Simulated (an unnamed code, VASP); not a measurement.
## One calculation of GaN, two programs

File POSCAR:

```
GaN
1.0
    0.0000000000      2.2489367689      2.2489367689
    2.2489367689      0.0000000000      2.2489367689
    2.2489367689      2.2489367689      0.0000000000
Ga N
1 1
Direct
   -0.0046897654      0.0046897654     -0.0046897654
    0.7733443646      0.7266556354      0.7733443646
```

The input INCAR.step1:

```
PREC = Accurate ; ENCUT = 520
ISMEAR = 0 ; SIGMA = 0.05
LREAL = False ; LASPH = True
NELM = 60 ; NBANDS = 16
GGA = PE ; ALGO = Normal
EDIFF = 1E-4 ; LWAVE = True
LCHARG = False
```

The input INCAR.step2:

```
PREC = Accurate ; ENCUT = 520
EDIFF = 1E-6 ; ISMEAR = 0
SIGMA = 0.05 ; LREAL = False
LASPH = True ; NELM = 60
ALGO = Normal ; ISIF = 2
LWAVE = False ; LCHARG = True
METAGGA = R2SCAN ; LMIXTAU = True
LELF = True ; LVHAR = True
NBANDS = 16 ; ISTART = 1
```

KPOINTS

```
Automatic mesh
0
Gamma
  10 10 10
```

Input for the unnamed code:

```yaml
crystal:
  lattice:
    - [0.0, 2.2489367689, 2.2489367689]
    - [2.2489367689, 0.0, 2.2489367689]
    - [2.2489367689, 2.2489367689, 0.0]
  atoms:
    - { symbol: Ga, position: [-0.0046897654, 0.0046897654, -0.0046897654] }
    - { symbol: "N", position: [0.7733443646, 0.7266556354, 0.7733443646] }
basis:
  ecutwfc: 500
kpoints:
  mp_grid: { grid: [10, 10, 10] }
hamiltonian:
  xc: r2scan
scf:
  occupations: { method: gaussian, width: 0.05 }
output:
  forces: true
  stress: true
  eigenvalues: true
```

Change from the starting cell: mode 4 (546.1 1/cm) frozen in, largest displacement +0.105 Å.

Alike in both runs: task single point; functional r2SCAN; k mesh 10 × 10 × 10; occupations gaussian, width 0.05 eV; no spin polarisation.

|  | VASP | unnamed code |
| --- | --- | --- |
| version | VASP 6.6.1 | unnamed code |
| potentials or method | VASP PAW PBE potentials, release 64 (Ga_d, N) | scalar-relativistic, plane waves, PAW |
| plane-wave cutoff (eV) | 520 | 500 |
| valence electrons in the cell | 18 | 18 |

|  | VASP | unnamed code | unnamed code less VASP |
| --- | --- | --- | --- |
| gap on the k mesh at the Fermi level (eV) | 1.97 | 1.98 | +0.004 |
| least direct gap on the mesh (eV) | 1.97 | 1.98 | +0.004 |
| pressure (GPa) | 2.7 | 1.7 | -1.01 |
| traceless stress, the component that is largest in VASP (GPa) | 7.98 | 7.56 | -0.423 |
| rms of the force components (eV/Å) | 0.931 | 0.912 | -0.0185 |

VASP's potentials were made for PBE, not for r2SCAN. Atom by atom the forces differ by 0.018 eV/Å (rms over components). With one functional, cell and mesh, what is left measures potentials, basis and numerics.

How long it took:

|  | unnamed code | VASP |
| --- | --- | --- |
| wall time | 5 s | not given |
| run on | 2 threads | 1 core |
| processor | Intel Xeon Platinum 8375C (Ice Lake) | Intel Xeon Platinum 8259CL (Skylake/Cascade Lake) |
| launch command | `dft run input.yaml --threads 2 --pin off --max-ram 5120MiB --backend cpu --events-out ev --progress --plain --runs-dir out` | `mpirun -np 1 vasp_std > vasp.out` |

Each time is that of a single run on a host shared with other jobs, which can slow it. A run may also have computed things that aren't shown. The unnamed code was a development build. These times show the scale of the cost.
